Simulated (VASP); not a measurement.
## MgO: single point with PBE

MgO:

```
CELL_PARAMETERS angstrom
0.00000 2.45410 2.45410
2.45410 0.00000 2.45410
2.45410 2.45410 0.00000
ATOMIC_POSITIONS crystal
Mg 0.00000 0.00000 0.00000
O 0.50000 0.50000 0.50000
```

This cell differs from its parent crystal: Te replaced by O, lengths x 0.845, strained.

| Property | Result |
| --- | --- |
| Program | VASP 6.6.1 |
| Task | single point |
| Functional | PBE |
| Potentials or basis | VASP PAW PBE potentials, release 64 (Mg, O) |
| Cutoff | 600 eV |
| k mesh | 6 × 6 × 6 |
| Occupations | gaussian, width 0.1 eV |
| Spin | no spin polarisation |

```
Pressure               : -27.2 GPa
Band gap on the k mesh : 1.40 eV
```

Levels at points of the mesh, in eV from the valence-band top:
| k point | band 1 | band 2 | band 3 | band 4 | band 5 | band 6 | band 7 | band 8 | band 9 |
| --- | --- | --- | --- | --- | --- | --- | --- | --- | --- |
| (0.00, 0.00, 0.00) | -15.54 | 0.00 | 0.00 | 0.00 | 1.40 | 13.18 | 13.18 | 13.18 | 16.09 |
| (0.50, 0.00, 0.00) | -15.08 | -2.99 | -0.29 | -0.29 | 5.39 | 7.94 | 12.03 | 12.03 | 15.07 |
| (0.50, 0.50, 0.00) | -14.97 | -2.51 | -0.82 | -0.82 | 5.78 | 8.28 | 8.94 | 13.00 | 13.00 |

It took 6.7 s on 1 thread of Intel Xeon 8259CL (shared host), peak memory 0.15 GiB.

Caveat: the cell differs from its parent crystal (Te replaced by O, lengths x 0.845, strained); the cell stands under tension.
